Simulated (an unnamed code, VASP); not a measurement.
## Two plane-wave programs on TiAl

File INCAR:

```
SYSTEM = TiAl
PREC = Accurate
ENCUT = 520
EDIFF = 1E-7
ISMEAR = 0
SIGMA = 0.15
LREAL = .False.
LASPH = .True.
NELM = 100
ALGO = Fast
ISIF = 2
LWAVE = .False.
LCHARG = .True.
GGA = PS
LELF = .True.
LVHAR = .True.
NBANDS = 14
```

KPOINTS

```
Automatic mesh
0
Gamma
  18 18 10
  0 0 0
```

POSCAR

```
TiAl
1.0
    2.8672622327      0.0000000000      0.0000000000
   -1.4336311163      2.4831219328      0.0000000000
    0.0000000000      0.0000000000      4.6780830000
Ti Al
1 1
Direct
   -0.0496170080      0.0402718846      0.0000000000
    0.3333333333      0.6666666667      0.5000000000
```

Input for the unnamed code:

```yaml
crystal:
  lattice:
    - [2.8672622327, 0.0, 0.0]
    - [-1.4336311163, 2.4831219328, 0.0]
    - [0.0, 0.0, 4.678083]
  atoms:
    - { symbol: Ti, position: [-0.049617008, 0.0402718846, 0.0] }
    - { symbol: Al, position: [0.3333333333, 0.6666666667, 0.5] }
basis:
  ecutwfc: 420
kpoints:
  mp_grid: { grid: [18, 18, 10] }
hamiltonian:
  xc: pbesol
scf:
  occupations: { method: gaussian, width: 0.15 }
output:
  forces: true
  stress: true
  eigenvalues: true
```

Alike in both runs: task single point; functional PBEsol; k mesh 18 × 18 × 10; occupations gaussian, width 0.15 eV; no spin polarisation.

```csv
,VASP,unnamed code
version,VASP 6.6.1,unnamed code
potentials or method,"VASP PAW PBE potentials, release 64 (Ti_sv, Al)","scalar-relativistic, plane waves, PAW"
plane-wave cutoff (eV),520,420
valence electrons in the cell,15,15
```

```tsv
	VASP	unnamed code	unnamed code less VASP
gap on the k mesh at the Fermi level (eV)	none	none	-
pressure (GPa)	-2.5	-2.5	+0.04
traceless stress, the component that is largest in VASP (GPa)	2.92	2.91	-0.005
rms of the force components (eV/Å)	0.179	0.179	-0.0002
```

VASP's potentials were made for PBE, not for PBEsol. Atom by atom the forces differ by 0.000 eV/Å (rms over components). A gap of «none» marks a metal or a gap that the smearing closes.

Time and hardware:

- unnamed code: 24 s of wall time on 1 thread of an AMD EPYC 7R43 (Zen 3), started by `dft run input.yaml --threads 1 --pin off --max-ram 2560MiB --backend cpu --events-out ev --progress --plain --runs-dir out`.

Each time is that of a single run on a host shared with other jobs, which can slow it. A run may also have computed things that aren't shown. The unnamed code was a development build. These times show the scale of the cost.
